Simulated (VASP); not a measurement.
Crystal: BaH2.

```
Ba H
1.0
     3.10845    0.00000    0.00000
    -1.55423    2.69200    0.00000
     0.00000    0.00000    5.16976
Ba H
1 2
Direct
  0.33333 0.66667 0.02474
  0.66667 0.33333 0.28870
  0.00000 0.00000 0.77057
```

The cell was generated, and may not be a known phase.

```yaml
Program: VASP 6.6.1
Task: relaxation of cell and atoms
Functional: PBE
Potentials_or_basis: VASP PAW PBE potentials, release 64 (Ba_sv, H)
Cutoff: 500 eV
k_mesh: 6 × 6 × 4
Occupations: gaussian, width 0.1 eV
Spin: no spin polarisation
```

At the start: pressure 31.8 GPa; volume 14.42 Å³/atom.

Where does the relaxation end?

Over 12 steps the energy falls by 1167.8 meV/atom and the volume is 22.44 Å³/atom (+55.6 %); space group P-3m1 (No. 164, to 0.1 Å) before and after.

Step by step:
| step | energy change (eV) | largest force (eV/Å) | pressure (GPa) | volume (Å³) |
| --- | --- | --- | --- | --- |
| 1 | 0.0000 | 1.5043 | 31.83 | 43.26 |
| 2 | -2.5799 | 0.4602 | 5.72 | 63.54 |
| 3 | -2.8750 | 0.8314 | 0.38 | 74.31 |
| 4 | -2.8902 | 0.9101 | -0.82 | 78.10 |
| 5 | -3.1577 | 0.7038 | -1.26 | 78.11 |
| 6 | -3.3935 | 0.3846 | -2.20 | 77.22 |
| 7 | -3.4123 | 0.3040 | -2.49 | 76.76 |
| 8 | -3.4939 | 0.1036 | -0.58 | 69.93 |
| 9 | -3.4987 | 0.0392 | 0.11 | 68.07 |
| 10 | -3.4987 | 0.0330 | 0.17 | 67.90 |
| 11 | -3.5019 | 0.0121 | 0.10 | 67.66 |
| 12 | -3.5034 | 0.0215 | -0.01 | 67.33 |

Final structure:
```
Ba H
1.0
     4.24186    0.00000    0.00000
    -2.12093    3.67356    0.00000
     0.00000    0.00000    4.32049
Ba H
1 2
Cartesian
  0.0000 2.4490 0.1123
  2.1209 1.2245 1.1671
  0.0000 0.0000 3.4040
```

Caveat: the volume moved by over 15 % at a fixed basis, so the end points are rough.

Cost: the PBE cell relaxation behind this (3 atoms in its input) took 1.8 min on one MPI rank of Intel Xeon 8481C. Launch command: `mpirun -np 1 vasp_std > vasp.out`. The host was shared, so the time is rough.
